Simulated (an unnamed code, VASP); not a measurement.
**B4Pd in VASP and in the unnamed code**

```
B Pd
1.0
     2.97358    0.00000    0.00000
    -1.48679    2.57520    0.00000
     0.00000    0.00000    7.26508
B Pd
4 1
Direct
  0.33333 0.66667 0.27283
  0.33333 0.66667 0.72717
  0.66667 0.33333 0.50000
  0.33333 0.66667 0.50000
  0.00000 0.00000 0.00000
```

Alike in both runs: task relaxation of cell and atoms; functional PBE; k mesh 6 × 6 × 4; occupations gaussian, width 0.1 eV; no spin polarisation.

```csv
,VASP,unnamed code
version,VASP 6.6.1,unnamed code
potentials or method,"VASP PAW PBE potentials, release 64 (B, Pd), cutoff 600 eV","scalar-relativistic, plane waves, PAW"
valence electrons in the cell,22,30
```

```csv
,VASP,unnamed code,unnamed code less VASP
"gap on the k mesh at the Fermi level, each at its own relaxed structure (eV)",none,none,-
relaxed volume (Å³/atom),9.16,9.17,+0.010
relaxed cell length with the largest relative difference (Å),6.199,6.202,+0.0034
```

A gap of «none» marks a metal or a gap that the smearing closes. VASP's potentials hold 22 valence electrons a cell and the unnamed code's 30, so a difference there can come from the potentials and not from the codes.

The k mesh is coarse, so the values compare programs but aren't converged. Noted on VASP's run: the volume moved by over 15 %.

How long it took:

|  | VASP | unnamed code |
| --- | --- | --- |
| wall time | not given | 9.2 s |
| run on | 1 core | 1 thread |
| processor | Intel Xeon 8259CL | Intel Xeon 6975P-C (Granite Rapids) |
| launch command | `mpirun -np 1 vasp_std > vasp.out` | `dft run input.yaml --threads 1 --pin off --max-ram 2560MiB --backend cpu --events-out ev --progress --plain --runs-dir out` |

Each time is that of a single run on a host shared with other jobs, which can slow it. The unnamed code's time covers its whole relaxation, of 7 steps. The unnamed code was a development build.
